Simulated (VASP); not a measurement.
Wanted: the native input for a VASP 6.6.1 run.

| Property | Result |
| --- | --- |
| Task | single point |
| Functional | PBE |
| Potentials or basis | VASP PAW PBE potentials, release 64 (Pt, Au) |
| Cutoff | 400 eV |
| k mesh | 12 × 12 × 1, shifted |
| Occupations | fermi-dirac, width 0.08 eV |
| Spin | no spin polarisation |
| Dipole correction | yes |
| Further INCAR settings | ALGO = Normal; EDIFF = 1e-06; NBANDS = 22; NELMDL = -8 |

The structure of Pt2Au lies in POSCAR:

```
Pt2Au
1.0
    2.8080030018      0.0000000000      0.0000000000
    0.0000000000      2.8080030018      0.0000000000
    0.0000000000      0.0000000000     19.9711000000
Pt Au
2 1
Direct
    0.0000000000      0.0000000000      0.4035726013
    0.0000000000      0.0000000000      0.5964274013
    0.5000000000      0.5000000000      0.4999999974
```

The input as run:

INCAR

```
SYSTEM = Pt2Au
PREC = Accurate
ENCUT = 400
EDIFF = 1E-6
ISMEAR = -1
SIGMA = 0.08
LREAL = .False.
LASPH = .True.
NELM = 120
ALGO = Normal
ISIF = 2
LWAVE = .False.
LCHARG = .True.
LDIPOL = .True.
IDIPOL = 3
DIPOL = 0.5 0.5 0.500
GGA = PE
LELF = .True.
LVHAR = .True.
LVACPOTAV = .True.
NBANDS = 22
GGA_COMPAT = .False.
NELMDL = -8
```

KPOINTS

```
Automatic mesh
0
Gamma
  12 12 1
  0.5 0.5 0
```

Potentials or basis: VASP PAW PBE potentials, release 64 (Pt, Au).

The run is started by

```bash
$ cat potpaw_PBE.64/Pt/POTCAR potpaw_PBE.64/Au/POTCAR > POTCAR
$ mpirun -np 1 vasp_std > vasp.out
```

Results of the run:

* Largest force: 0.923 eV/Å
* Band gap on the k mesh: zero (an odd number of electrons rules out a gap without spin polarisation)

Caveat: spin-orbit coupling is left out, which moves the levels of the heavy elements.

Wall time 68 s on 1 thread of Intel Xeon 8481C, with other jobs on the host, peak memory 0.22 GiB.
